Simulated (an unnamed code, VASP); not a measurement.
## One calculation of Ta5Ti3, two programs

```
Ti Ta
1.0
     3.32123    0.00001    0.00006
     0.00001    3.32184    0.00007
    -0.00097   -0.00123   12.98251
Ti Ta
3 5
Direct
  0.50000 0.50000 0.62398
  0.50000 0.50000 0.37602
  0.00000 0.00000 0.50000
  0.00000 0.00001 0.74709
  0.00000 0.99999 0.25291
  0.00000 0.00000 0.00000
  0.50000 0.50001 0.87210
  0.50000 0.50000 0.12790
```

Change from the starting cell: cell x1, atoms moved at random (sigma 0.1 Å) and cell strained at random (1.5 %), then relaxed without symmetry.

Alike in both runs: functional PBE; k mesh 6 × 6 × 2; occupations gaussian, width 0.2 eV; no spin polarisation.

The unnamed code relaxed the structure, and its values are those at the end. VASP's run is a single point on that final structure, the one shown.

|  | VASP | unnamed code |
| --- | --- | --- |
| version | VASP 6.6.1 | unnamed code |
| potentials or method | VASP PAW PBE potentials, release 64 (Ti_sv, Ta_pv) | scalar-relativistic, plane waves, PAW |
| plane-wave cutoff (eV) | 520 | 420 |
| valence electrons in the cell | 91 | 101 |

VASP gave:

| Item | Value |
| --- | --- |
| gap on the k mesh at the Fermi level (eV) | none |
| pressure (GPa) | 0.1 |
| rms of the force components (eV/Å) | 0.005 |

What did the unnamed code give for the same quantities?

gap on the k mesh at the Fermi level (eV): none; pressure (GPa): 0.1; rms of the force components (eV/Å): 0.002.

A gap of «none» marks a metal or a gap that the smearing closes. With one functional, cell and mesh, what is left measures potentials, basis and numerics. VASP's potentials hold 91 valence electrons a cell and the unnamed code's 101, so a difference there can come from the potentials and not from the codes.

Neither program's run includes spin-orbit coupling.

How long it took:

|  | unnamed code | VASP |
| --- | --- | --- |
| wall time | 202 s | not given |
| run on | 1 thread | 1 core |
| processor | Intel Xeon Platinum 8259CL (Skylake/Cascade Lake) | Intel Xeon 6975P-C (Granite Rapids) |
| launch command | `dft run input.yaml --threads 1 --pin off --max-ram 2560MiB --backend cpu --events-out ev --progress --plain --runs-dir out` | `mpirun -np 1 vasp_std > vasp.out` |

Each run was timed once on a host shared with other jobs, which can slow it. The unnamed code's time covers its whole relaxation, of 7 steps. The unnamed code was a development build.
